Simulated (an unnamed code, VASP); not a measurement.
**La in VASP and in the unnamed code**

```
La
1.0
     3.83215    0.00000    0.00000
    -1.91607    3.31874    0.00000
     0.00000    0.00000   12.34660
La
4
Direct
  0.00000 0.00000 0.00000
  0.00000 0.00000 0.50000
  0.33333 0.66667 0.75000
  0.66667 0.33333 0.25000
```

Alike in both runs: functional RPBE; k mesh 6 × 6 × 2; no spin polarisation.

The unnamed code relaxed the structure, and its values are those at the end. VASP's run is a single point on that final structure, the one shown.

```csv
,VASP,unnamed code
version,VASP 6.6.1,unnamed code
potentials or method,"VASP PAW PBE potentials, release 64 (La), cutoff 520 eV","plane waves, PAW"
occupations,"gaussian, width 0.1 eV",gaussian
valence electrons in the cell,44,44
```

|  | VASP | unnamed code | unnamed code less VASP |
| --- | --- | --- | --- |
| pressure (GPa) | 0.0 | 0.0 | -0.04 |

VASP's potentials were made for PBE, not for RPBE.

Neither program's run includes spin-orbit coupling.
